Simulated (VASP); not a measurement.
# TiPd2 (Immm) in VASP: electric field gradients with LDA

Aim: the electric field gradients of TiPd2 with LDA.

Program: VASP 6.6.1. These are calculated values, not measurements. Logs are shortened: lines on timing, memory, paths and dates and some standing lists are left out, and cuts for length are marked.

## (1) The cell of the first run

It takes space group Immm (No. 71, orthorhombic). The conventional cell has a = 2.196 Å, b = 3.116 Å, c = 6.677 Å, α = 90.00°, β = 90.00°, γ = 90.00°. Ti (site symmetry mmm) has 2 Ti at 2.20 Å and 10 Pd at 2.20 to 2.24 Å within 2.9 Å. Pd (site symmetry mm2) has 7 Pd at 2.19 to 2.23 Å and 5 Ti at 2.20 to 2.24 Å within 2.9 Å.

## (2) Electric field gradients, LDA (7.61 Å³/atom)

Contents of INCAR:

```
SYSTEM = TiPd2
  PREC = Accurate
  ENCUT = 470
  EDIFF = 1E-8
  ISMEAR = -1
  SIGMA = 0.05
  LREAL = .False.
  LASPH = .True.
  NELM = 120
  ALGO = Normal
  ISIF = 2
  LWAVE = .False.
  LCHARG = .False.
  LEFG = .True.
  NBANDS = 31
  GGA_COMPAT = .False.
```

Contents of KPOINTS:

```
Automatic mesh
0
Gamma
  16 16 16
  0 0 0
```

Contents of POSCAR:

```
TiPd2
1.0
   -1.0978795644      1.5578330110      3.3385726896
    1.0978795644     -1.5578330110      3.3385726896
    1.0978795644      1.5578330110     -3.3385726896
Ti Pd
1 2
Direct
    0.0000000000      0.0000000000      0.0000000000
    0.6638790927      0.6638790927      0.0000000000
    0.3361209073      0.3361209073      0.0000000000
```

Potentials or basis: VASP PAW LDA potentials, release 64 (Ti_sv, Pd_sv_GW).

Started as:

```console
$ cat potpaw_LDA.64/Ti_sv/POTCAR potpaw_LDA.64/Pd_sv_GW/POTCAR > POTCAR
$ mpirun -np 1 vasp_std > vasp.out
```

OUTCAR:

```text
SYSTEM = TiPd2
   PREC = Accurate
   ENCUT = 470
   EDIFF = 1E-8
   ISMEAR = -1
   LREAL = .False.
   LASPH = .True.
   NELM = 120
   ISIF = 2

 ion  position               nearest neighbor table
   1  0.000  0.000  0.000-   2 2.20   2 2.20   2 2.20   3 2.20   2 2.20   3 2.20   3 2.20   3 2.20
                             2 2.24   3 2.24
   2  0.664  0.664  0.000-   3 2.19   1 2.20   1 2.20   1 2.20   1 2.20   3 2.23   3 2.23   3 2.23
                             3 2.23   1 2.24
   3  0.336  0.336  0.000-   2 2.19   1 2.20   1 2.20   1 2.20   1 2.20   2 2.23   2 2.23   2 2.23
                             2 2.23   1 2.24

  LATTYP: Found a body centered orthorhombic cell.
 ALAT       =     2.1957591288
 B/A-ratio  =     1.4189470881
 C/A-ratio  =     3.0409279832

  Lattice vectors:

 A1 = (  -1.0978795644,   1.5578330110,   3.3385726896)
 A2 = (   1.0978795644,  -1.5578330110,   3.3385726896)
 A3 = (   1.0978795644,   1.5578330110,  -3.3385726896)

Analysis of symmetry for initial positions (statically):
=====================================================================
 Subroutine PRICEL returns:
 Original cell was already a primitive cell.

 Routine SETGRP: Setting up the symmetry group for a
 body centered orthorhombic supercell.

 Subroutine GETGRP returns: Found  8 space group operations
 (whereof  8 operations were pure point group operations)
 out of a pool of  8 trial point group operations.

The static configuration has the point symmetry D_2h.

Analysis of symmetry for dynamics (positions and initial velocities):
=====================================================================
 Subroutine PRICEL returns:
 Original cell was already a primitive cell.

 Routine SETGRP: Setting up the symmetry group for a
 body centered orthorhombic supercell.

 Subroutine GETGRP returns: Found  8 space group operations
 (whereof  8 operations were pure point group operations)
 out of a pool of  8 trial point group operations.

The dynamic configuration has the point symmetry D_2h.

 Subroutine INISYM returns: Found  8 space group operations
 (whereof  8 operations are pure point group operations),
 and found     1 'primitive' translations

[... 136 lines left out ...]
  ---------------------------------------------------
  ext. energy  EPLUGINS =         0.00000000
  ---------------------------------------------------
  free energy    TOTEN  =        -0.66357267 eV

  energy without entropy =       -0.65253896  energy(sigma->0) =       -0.65805582

 E-fermi :  22.2535     XC(G=0): -17.8874

 val. band max:       22.2525839793   @ k =  -0.1250   0.0625   0.0000
 cond. band min:      22.2536536502   @ k =   0.1250   0.0625   0.0625
 fundamental gap:      0.0010696709
 Fermi energy:        22.2534977339

 k-point     1 :       0.0000    0.0000    0.0000
  band No.  band energies     occupation
      1     -65.3595      2.00000
      2     -64.6533      2.00000
      3     -33.8229      2.00000
      4     -32.0358      2.00000
      5     -32.0049      2.00000
      6     -30.6697      2.00000
[... 805 lines left out ...]
     30      34.5509      0.00000
     31      37.6760      0.00000

 [... further k-points ...]

------------------------ aborting loop because EDIFF is reached ----------------------------------------

  FORCE on cell =-STRESS in cart. coord.  units (eV):
  Direction    XX          YY          ZZ          XY          YZ          ZX
  --------------------------------------------------------------------------------------
  -------------------------------------------------------------------------------------
  Total       79.4512225     79.3249285     79.3044035     -0.0000000      0.0000000      0.0000000
  in kB     5573.3296950   5564.4704469   5563.0306634     -0.0000000      0.0000000      0.0000000
  external PRESSURE =    5566.9436018 kB  Pullay stress =       0.0000000 kB

 VOLUME and BASIS-vectors are now :
 -----------------------------------------------------------------------------
  energy-cutoff  :      470.00
  volume of cell :       22.84
      direct lattice vectors                 reciprocal lattice vectors
    -1.097879564  1.557833011  3.338572690     0.000000000  0.320958663  0.149764599
     1.097879564 -1.557833011  3.338572690     0.455423360  0.000000000  0.149764599
     1.097879564  1.557833011 -3.338572690     0.455423360  0.320958663  0.000000000

 POSITION                                       TOTAL-FORCE (eV/Angst)
 -----------------------------------------------------------------------------------
      0.00000      0.00000      0.00000         0.000000      0.000000     -0.000000
      0.00000      0.00000      4.43282        -0.000000      0.000000      0.003272
      0.00000      0.00000      2.24433         0.000000     -0.000000     -0.003272
 -----------------------------------------------------------------------------------
    total drift:                                0.000000     -0.000000      0.000000

  FREE ENERGIE OF THE ION-ELECTRON SYSTEM (eV)
  ---------------------------------------------------
  free  energy   TOTEN  =        -0.6635726700 eV

  energy  without entropy=       -0.6525389646  energy(sigma->0) =       -0.65805582

 Electric field gradients (V/A^2)
---------------------------------------------------------------------
 ion       V_xx      V_yy      V_zz      V_xy      V_xz      V_yz
---------------------------------------------------------------------
   1     109.138   -72.481   -36.657     0.001     0.000    -0.000
   2     -86.348    93.654    -7.306     0.004     0.003     0.002
   3     -86.348    93.654    -7.306     0.004     0.003     0.002
---------------------------------------------------------------------

 Electric field gradients after diagonalization (V/A^2)
 (convention: |V_zz| > |V_xx| > |V_yy|)
----------------------------------------------------------------------
 ion       V_xx      V_yy      V_zz     asymmetry (V_yy - V_xx)/ V_zz
----------------------------------------------------------------------
   1     -72.481   -36.657   109.138       0.328
   2     -86.348    -7.306    93.654       0.844
   3     -86.348    -7.306    93.654       0.844
----------------------------------------------------------------------

           NMR quadrupolar parameters

 Cq : quadrupolar parameter    Cq=e*Q*V_zz/h
 eta: asymmetry parameters     (V_yy - V_xx)/ V_zz
 Q  : nuclear electric quadrupole moment in mb (millibarn)
----------------------------------------------------------------------
 ion       Cq(MHz)       eta       Q (mb)
----------------------------------------------------------------------
   1       0.264       0.328       1.000
   2       0.226       0.844       1.000
   3       0.226       0.844       1.000
----------------------------------------------------------------------
```

OSZICAR:

```text
N       E                     dE             d eps       ncg     rms          rms(c)
DAV:   1     0.995740271240E+03    0.99574E+03   -0.24250E+04 40824   0.227E+03
DAV:   2     0.939736691561E+02   -0.90177E+03   -0.85592E+03 38517   0.982E+02
DAV:   3     0.556092709998E+00   -0.93418E+02   -0.86803E+02 59449   0.329E+02
[... 11 lines left out ...]
DAV:  15    -0.663568590082E+00   -0.19851E-04   -0.79805E-05 53528   0.100E-01    0.279E-02
DAV:  16    -0.663572604786E+00   -0.40147E-05   -0.24630E-05 69712   0.504E-02    0.188E-02
DAV:  17    -0.663572625961E+00   -0.21175E-07   -0.66600E-06 58220   0.261E-02    0.715E-03
DAV:  18    -0.663572657144E+00   -0.31183E-07   -0.67100E-07 59367   0.973E-03    0.573E-03
DAV:  19    -0.663572670277E+00   -0.13133E-07   -0.21803E-07 47693   0.418E-03    0.140E-03
DAV:  20    -0.663572669970E+00    0.30741E-09   -0.22566E-08 44634   0.162E-03
   1 F= -.66357267E+00 E0= -.65805582E+00  d E =-.110337E-01
```

Wall time 9.7 min (1 thread of Intel Xeon Platinum 8559C (Emerald Rapids), shared host); peak memory 0.51 GiB.

Results:

```
Free energy                             : -0.6636 eV
Pressure                                : 556.7 GPa
Largest force                           : 0.003 eV/Å
Band gap on the k mesh                  : zero (bands 24 and 25 overlap by 3.96 eV)
Largest electric field gradient by atom : Ti +109.1; Pd +93.7 V/Å²
```

Forces on the atoms (eV/Å):
```
Ti   0.000  0.000  0.000
Pd   0.000  0.000  0.003
Pd   0.000  0.000 -0.003
```

Levels at points of the mesh, in eV from the Fermi level:
```csv
k point,band 22,band 23,band 24,band 25,band 26,band 27
"(0.00, 0.00, 0.00)",-3.89,-2.47,-1.83,-1.04,0.15,3.61
"(0.50, 0.00, 0.00)",-3.29,-1.95,-1.34,0.21,2.34,3.18
"(0.00, 0.50, 0.00)",-2.37,1.68,2.41,2.68,4.06,5.12
"(0.50, 0.50, 0.00)",-2.52,-0.42,0.66,2.37,2.48,3.45
"(0.50, 0.50, 0.50)",-3.25,-2.84,-1.72,-0.30,4.44,4.62
```

Electric field gradients, principal values (V/Å²):
```
atom    least   middle  greatest (by size)
1 Ti  -36.657  -72.481             109.138
2 Pd   -7.306  -86.348              93.654
3 Pd   -7.306  -86.348              93.654
```

Caveat: the cell stands under pressure; without QUAD_EFG the Cq values of the log hold for a quadrupole moment of 1 mb, not for the nuclei.
